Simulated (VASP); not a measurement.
TaN, 4 atoms in the cell. The structure is hexagonal, space group P6_3/mmc (No. 194). Conventional cell: a = 2.875 Å, b = 2.875 Å, c = 5.809 Å, α = 90.00°, β = 90.00°, γ = 120.00°. Ta (site symmetry -3m) has 6 N at 2.21 Å and 8 Ta at 2.88 to 2.90 Å within 3.0 Å. N (site symmetry -6m2) has 6 Ta at 2.21 Å and 6 N at 2.88 Å within 2.9 Å. 

```yaml
Program: VASP 6.6.1
Task: relaxation of shape and atoms at fixed volume
Functional: LDA
Potentials_or_basis: VASP PAW LDA potentials, release 64 (Ta_pv, N)
Cutoff: 600 eV
k_mesh: 8 × 8 × 6
Occupations: gaussian, width 0.05 eV
Spin: collinear spin
Starting_moments: "[0.05, 0.05, 0.0, 0.0] μB"
Dipole_correction: no
Further_INCAR_settings: ALGO = Normal; EDIFF = 1e-07; IBRION = 2; EDIFFG = -0.01; NSW = 60; ISIF = 4
```

Potentials or basis: VASP PAW LDA potentials, release 64 (Ta_pv, N).

Run with:

```console
$ cat potpaw_LDA.64/Ta_pv/POTCAR potpaw_LDA.64/N/POTCAR > POTCAR
$ mpirun -np 1 vasp_std > vasp.out
```

Hardware: 1 thread of Oxide Virtual Turin-like Processor (shared host).

**Question.** How long does it take, and how much memory?

**Answer.** Run time: 87 s on 1 thread of Oxide Virtual Turin-like Processor (shared host), peak memory 0.17 GiB. Counts: scf iterations 15, k points 40, ion steps 1.
